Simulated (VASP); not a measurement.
# BaSr2S3 (P-62m) in VASP: notebook

BaSr2S3 is run at these levels: PBE; tasks: single point, relaxation of cell and atoms.

All numbers are computed with VASP 6.6.1; they aren't measurements. Logs are shortened: lines on timing, memory, paths and dates and some standing lists are left out, and cuts for length are marked.

## 1. The cell of the first run

The structure is hexagonal, space group P-62m (No. 189). The conventional cell has a = 7.812 Å, b = 7.812 Å, c = 4.580 Å, α = 90.00°, β = 90.00°, γ = 120.00°. Ba (site symmetry -62m) has 6 S at 3.23 Å within 4.2 Å. Within 3.7 Å of Sr (site symmetry -6) lie 3 S at 2.78 Å. S (site symmetry m2m) has 2 Sr at 2.78 Å and 2 Ba at 3.23 Å within 3.7 Å.

The cell was generated, and may not be a known phase.

## 2. Single point, PBE

The input, INCAR:

```
SYSTEM = BaSr2S3
PREC     = Accurate       ! precision mode
ENCUT    = 500            ! plane-wave cutoff, eV
EDIFF    = 1E-6           ! SCF threshold, eV
ISMEAR   = 0              ! smearing method
SIGMA    = 0.15           ! smearing width, eV
LREAL    = .False.        ! projectors in reciprocal space
LASPH    = .True.         ! aspherical terms in the spheres
NELM     = 120            ! most SCF steps
ALGO     = Normal         ! electronic algorithm
ISIF     = 2              ! what is computed and relaxed
LWAVE    = .False.        ! write WAVECAR
LCHARG   = .False.        ! write CHGCAR
GGA      = PE             ! functional
NBANDS   = 33             ! bands
GGA_COMPAT= .False.
```

The input, KPOINTS:

```
regular mesh
0
Gamma
  2 2 2
  0 0 0
```

The input, POSCAR:

```
BaSr2S3
1.0
    7.8115327449      0.0000000036      0.0000000000
   -3.9057663755      6.7649857978      0.0000000000
    0.0000000000      0.0000000000      4.5800313216
Ba Sr S
1 2 3
Direct
    0.0000000000      0.0000000000      0.5000000000
    0.3333333333      0.6666666667      0.0000000000
    0.6666666667      0.3333333333      0.0000000000
    0.2908566795      0.0000000000      0.0000000000
    0.0000000000      0.2908566795      0.0000000000
    0.7091433205      0.7091433205      0.0000000000
```

Potentials or basis: VASP PAW PBE potentials, release 64 (Ba_sv, Sr_sv, S).

Run with:

```bash
> cat potpaw_PBE.64/Ba_sv/POTCAR potpaw_PBE.64/Sr_sv/POTCAR potpaw_PBE.64/S/POTCAR > POTCAR
> mpirun -np 1 vasp_std > vasp.out
```

OUTCAR:

```text
SYSTEM = BaSr2S3
   PREC = Accurate
   ENCUT = 500
   EDIFF = 1E-6
   ISMEAR = 0
   LREAL = .False.
   LASPH = .True.
   NELM = 120
   ISIF = 2
   GGA = PE

 ion  position               nearest neighbor table
   1  0.000  0.000  0.500-   5 3.23   5 3.23   4 3.23   4 3.23   6 3.23   6 3.23
   2  0.333  0.667  0.000-   4 2.78   5 2.78   6 2.78   3 4.51   3 4.51   3 4.51
   3  0.667  0.333  0.000-   5 2.78   4 2.78   6 2.78   2 4.51   2 4.51   2 4.51
   4  0.291  0.000  0.000-   2 2.78   3 2.78   1 3.23   1 3.23
   5  0.000  0.291  0.000-   3 2.78   2 2.78   1 3.23   1 3.23
   6  0.709  0.709  0.000-   3 2.78   2 2.78   1 3.23   1 3.23

  LATTYP: Found a hexagonal cell.
 ALAT       =     7.8115327449
 C/A-ratio  =     0.5863166002

  Lattice vectors:

 A1 = (   7.8115327449,   0.0000000036,   0.0000000000)
 A2 = (  -3.9057663755,   6.7649857978,   0.0000000000)
 A3 = (   0.0000000000,   0.0000000000,   4.5800313216)

Analysis of symmetry for initial positions (statically):
=====================================================================
 Subroutine PRICEL returns:
 Original cell was already a primitive cell.

 Routine SETGRP: Setting up the symmetry group for a
 hexagonal supercell.

 Subroutine GETGRP returns: Found 12 space group operations
 (whereof 12 operations were pure point group operations)
 out of a pool of 24 trial point group operations.

The static configuration has the point symmetry D_3h.

Analysis of symmetry for dynamics (positions and initial velocities):
=====================================================================
 Subroutine PRICEL returns:
 Original cell was already a primitive cell.

 Routine SETGRP: Setting up the symmetry group for a
 hexagonal supercell.

 Subroutine GETGRP returns: Found 12 space group operations
 (whereof 12 operations were pure point group operations)
 out of a pool of 24 trial point group operations.

The dynamic configuration has the point symmetry D_3h.

 Subroutine INISYM returns: Found 12 space group operations
 (whereof 12 operations are pure point group operations),
 and found     1 'primitive' translations

----------------------------------------------------------------------------------------

[... 77 lines left out ...]
   ENCUT  =  500.0 eV  36.75 Ry    6.06 a.u.  14.24 14.24  8.35*2*pi/ulx,y,z
   NELM   =    120;   NELMIN=  2; NELMDL= -5     # of ELM steps
   EDIFF  = 0.1E-05   stopping-criterion for ELM
   LREAL  =      F    real-space projection
   EDIFFG = 0.1E-04   stopping-criterion for IOM
   NSW    =      0    number of steps for IOM
   IBRION =     -1    ionic relax: 0-MD 1-quasi-New 2-CG
   NFREE  =      0    steps in history (QN), initial steepest desc. (CG)
   ISIF   =      2    stress and relaxation
   ISYM   =      2    0-nonsym 1-usesym 2-fastsym
   POTIM  = 0.5000    time-step for ionic-motion
   TEBEG  =    0.0;   TEEND  =   0.0 temperature during run
   PSTRESS=    0.0 pullay stress
   NELECT =      48.0000    total number of electrons
   NUPDOWN=      -1.0000    fix difference up-down
   EMIN   =  10.00;   EMAX   =-10.00  energy-range for DOS
   EFERMI =   0.00;   METHOD = LEGACY
   ISMEAR =     0;   SIGMA  =   0.15  broadening in eV -4-tet -1-fermi 0-gaus
   EFERMI_NEDOS =   21; number of points for ismear=-14 and -15
   IALGO  =     38    algorithm
   IMIX   =      4    mixing-type and parameters
     AMIX     =   0.40;   BMIX     =  1.00
     AMIX_MAG =   1.60;   BMIX_MAG =  1.00
  volume/ion in A,a.u.               =      40.34       272.22
  Fermi-wavevector in a.u.,A,eV,Ry     =   0.954695  1.804112 12.400932  0.911443
  Thomas-Fermi vector in A             =   2.083465
   LORBIT       =      0    0 simple, 1 ext, 2 COOP (PROOUT), +10 PAW based schemes
   GGA     = PE    functional components
   LHFCALC =     F    Hartree Fock is set to
   AEXX    =    0.0000 exact exchange contribution
   IVDW    =     0    specifies the selected vdW correction
   LEPSILON=     F    determine dielectric tensor
   LRPA    =     F    only Hartree local field effects (RPA)
 non-spin polarized calculation
 Gauss-broadening in eV      SIGMA  =   0.15
  energy-cutoff  :      500.00
  volume of cell :      242.03
 maximum number of plane-waves:      6155
 NGX is ok and might be reduce to    60

 number of electron      47.9999995 magnetization

 Free energy of the ion-electron system (eV)
  ---------------------------------------------------
  ext. energy  EPLUGINS =         0.00000000
  ---------------------------------------------------
  free energy    TOTEN  =       -27.24199064 eV

  energy without entropy =      -27.24199064  energy(sigma->0) =      -27.24199064

 E-fermi :   1.0160     XC(G=0):  -7.2145

 val. band max:        0.2597065769   @ k =   0.0000   0.0000   0.0000
 cond. band min:       1.7110968227   @ k =   0.0000   0.0000   0.0000
 fundamental gap:      1.4513902458
 Fermi energy:         1.0160270312

 k-point     1 :       0.0000    0.0000    0.0000
  band No.  band energies     occupation
      1     -33.9536      2.00000
      2     -33.9490      2.00000
      3     -25.9435      2.00000
      4     -16.2146      2.00000
      5     -16.2055      2.00000
      6     -16.0180      2.00000
[... 133 lines left out ...]
     32       5.4811      0.00000
     33       5.8631      0.00000

------------------------ aborting loop because EDIFF is reached ----------------------------------------

  FORCE on cell =-STRESS in cart. coord.  units (eV):
  Direction    XX          YY          ZZ          XY          YZ          ZX
  --------------------------------------------------------------------------------------
  -------------------------------------------------------------------------------------
  Total        1.2563208      1.2563208      0.0771459      0.0000000     -0.0000000      0.0000000
  in kB        8.3164801      8.3164801      0.5106836      0.0000000     -0.0000000      0.0000000
  external PRESSURE =       5.7145479 kB  Pullay stress =       0.0000000 kB

 VOLUME and BASIS-vectors are now :
 -----------------------------------------------------------------------------
  energy-cutoff  :      500.00
  volume of cell :      242.03
      direct lattice vectors                 reciprocal lattice vectors
     7.811532745  0.000000004  0.000000000     0.128015849  0.073909985  0.000000000
    -3.905766375  6.764985798  0.000000000    -0.000000000  0.147819970  0.000000000
     0.000000000  0.000000000  4.580031322     0.000000000  0.000000000  0.218339118

 POSITION                                       TOTAL-FORCE (eV/Angst)
 -----------------------------------------------------------------------------------
      0.00000      0.00000      2.29002         0.000000      0.000000      0.000000
     -0.00000      4.50999      0.00000         0.000000      0.000000      0.000000
      3.90577      2.25500      0.00000         0.000000      0.000000      0.000000
      2.27204      0.00000      0.00000         0.053238      0.000000      0.000000
     -1.13602      1.96764      0.00000        -0.026619      0.046106      0.000000
      2.76975      4.79734      0.00000        -0.026619     -0.046106     -0.000000
 -----------------------------------------------------------------------------------
    total drift:                               -0.000000     -0.000000      0.000000

  FREE ENERGIE OF THE ION-ELECTRON SYSTEM (eV)
  ---------------------------------------------------
  free  energy   TOTEN  =       -27.2419906358 eV

  energy  without entropy=      -27.2419906358  energy(sigma->0) =      -27.24199064
```

stdout:

```text
POSCAR found type information on POSCAR BaSrS
 POSCAR found :  3 types and       6 ions
 scaLAPACK will be used
 LDA part: xc-table for (Slater+PW92), standard interpolation
 POSCAR, INCAR and KPOINTS ok, starting setup
 FFT: planning ... GRIDC
 FFT: planning ... GRID_SOFT
 FFT: planning ... GRID
 WAVECAR not read
 entering main loop
```

It took 52 s on 1 thread of Intel Xeon (Emerald Rapids), shared host; peak memory 0.35 GiB.

Results:

* Free energy: -27.2420 eV
* Pressure: 0.6 GPa
* Largest force: 0.053 eV/Å
* Band gap on the k mesh: 1.45 eV

Forces in eV/Å, atoms in the order of the input:
```
Ba   0.000  0.000  0.000
Sr   0.000  0.000  0.000
Sr   0.000  0.000  0.000
S    0.053  0.000  0.000
S   -0.027  0.046  0.000
S   -0.027 -0.046  0.000
```

Levels at points of the mesh, in eV from the valence-band top:
```
           k point  band 21  band 22  band 23  band 24  band 25  band 26  band 27  band 28
(0.00, 0.00, 0.00)    -0.45    -0.38    -0.38     0.00     1.45     2.91     3.62     3.62
(0.50, 0.00, 0.00)    -0.40    -0.12    -0.11    -0.11     2.17     2.31     3.24     4.37
(0.00, 0.00, 0.50)    -0.78    -0.71    -0.48    -0.48     3.20     3.20     4.12     4.51
(0.50, 0.00, 0.50)    -0.75    -0.75    -0.11    -0.10     3.19     3.20     4.21     4.55
```

Caveat: the k points lie up to 0.69 Å⁻¹ apart; spin-orbit coupling is left out, which moves the levels of the heavy elements.

## 3. Relaxation of cell and atoms, PBE

This run uses another cell than the first one, of 34.17 Å³/atom.

The input, INCAR:

```
ALGO = Normal ; EDIFF = 1E-7
EDIFFG = -0.08 ; ENCUT = 500
GGA = PE ; GGA_COMPAT = False
IBRION = 2 ; ISIF = 3
ISMEAR = 0 ; LASPH = True
LCHARG = False ; LREAL = False
LWAVE = False ; NELM = 120
NELMIN = 4 ; NSW = 36
PREC = Accurate ; SIGMA = 0.15
```

The input, KPOINTS:

```
k-points
0
Gamma
  2 2 2
```

The input, POSCAR:

```
BaSr2S3
1.0
    6.3228874100      0.0000000000      0.0000000000
   -3.1614437100      5.4757811300      0.0000000000
    0.0000000000      0.0000000000      5.9223329900
Ba Sr S
1 2 3
Direct
    0.0000000000      0.0000000000      0.5000000000
    0.3333333300      0.6666666700      0.0000000000
    0.6666666700      0.3333333300      0.0000000000
    0.2237780600      0.0000000000      0.0000000000
    0.0000000000      0.2237780600      0.0000000000
    0.7762219400      0.7762219400      0.0000000000
```

Potentials or basis: VASP PAW PBE potentials, release 64 (Ba_sv, Sr_sv, S).

Run with:

```bash
> cat potpaw_PBE.64/Ba_sv/POTCAR potpaw_PBE.64/Sr_sv/POTCAR potpaw_PBE.64/S/POTCAR > POTCAR
> mpirun -np 1 vasp_std > vasp.out
```

It took 4 min on 1 thread of Intel Xeon 8481C, shared host; peak memory 0.35 GiB.

The run converged. Its results:

| Quantity | Value |
| --- | --- |
| Free energy | -27.2413 eV |
| Relaxed volume | 41.30 Å³/atom |
| Relaxed cell | a = 7.890 Å, b = 7.890 Å, c = 4.596 Å, α = 90.00°, β = 90.00°, γ = 120.00° |
| Space group after relaxing (to 0.1 Å) | P-62m (No. 189) |
| Energy gained by relaxing | 1290.5 meV/atom |
| Ionic steps | 11 |
| Pressure after relaxing | -0.1 GPa |
| Largest force after relaxing | 0.057 eV/Å |
| Band gap on the k mesh | 1.44 eV |

Forces on the atoms (eV/Å):
```
Ba   0.000  0.000  0.000
Sr   0.000  0.000  0.000
Sr   0.000  0.000  0.000
S    0.057  0.000  0.000
S   -0.028  0.049  0.000
S   -0.028 -0.049  0.000
```

Stress tensor (GPa, compression positive):
```
-0.12  0.00  0.00
 0.00 -0.12  0.00
 0.00  0.00 -0.21
```

Step by step:
```
step  energy change (eV)  largest force (eV/Å)  pressure (GPa)  volume (Å³)
   1              0.0000                0.9686           14.11       205.05
   2             -5.0016                2.2548           -2.83       302.72
   3             -5.0459                2.2746           -1.94       289.35
   4             -6.2464                1.8120           -1.81       276.87
   5             -7.2052                1.2815           -1.32       260.46
   6             -6.9742                0.5714            1.31       222.99
   7             -7.5414                0.9056           -0.45       244.31
   8             -7.5381                0.8666           -0.30       242.12
   9             -7.7004                0.0155            1.31       236.15
  10             -7.7084                0.1775            0.97       237.20
  11             -7.7428                0.0570           -0.15       247.79
```

Final structure:
```cif
data_structure
_symmetry_space_group_name_H-M 'P 1'
_symmetry_Int_Tables_number 1
_cell_length_a 7.8904
_cell_length_b 7.8904
_cell_length_c 4.5958
_cell_angle_alpha 90.000
_cell_angle_beta 90.000
_cell_angle_gamma 120.000
_cell_volume 247.79
loop_
_atom_site_label
_atom_site_type_symbol
_atom_site_fract_x
_atom_site_fract_y
_atom_site_fract_z
_atom_site_occupancy
Ba1 Ba 0.00000 0.00000 0.50000 1
Sr1 Sr 0.33333 0.66667 0.00000 1
Sr2 Sr 0.66667 0.33333 0.00000 1
S1 S 0.29264 0.00000 0.00000 1
S2 S 0.00000 0.29264 0.00000 1
S3 S 0.70736 0.70736 0.00000 1
```

Levels at points of the mesh, in eV from the valence-band top:
```
           k point  band 21  band 22  band 23  band 24  band 25  band 26  band 27  band 28
(0.00, 0.00, 0.00)    -0.41    -0.40    -0.40     0.00     1.44     2.87     3.59     3.59
(0.50, 0.00, 0.00)    -0.36    -0.16    -0.15    -0.11     2.15     2.30     3.23     4.31
(0.00, 0.00, 0.50)    -0.77    -0.73    -0.49    -0.49     3.19     3.19     4.10     4.48
(0.50, 0.00, 0.50)    -0.76    -0.75    -0.14    -0.13     3.18     3.20     4.18     4.51
```

Caveat: the k points lie up to 0.68 Å⁻¹ apart in the final cell; the volume moved by over 15 % at a fixed basis, so the end points are rough; spin-orbit coupling is left out, which moves the levels of the heavy elements; the relaxation stopped at a loose force limit of 0.08 eV/Å, so its end isn't a converged minimum.
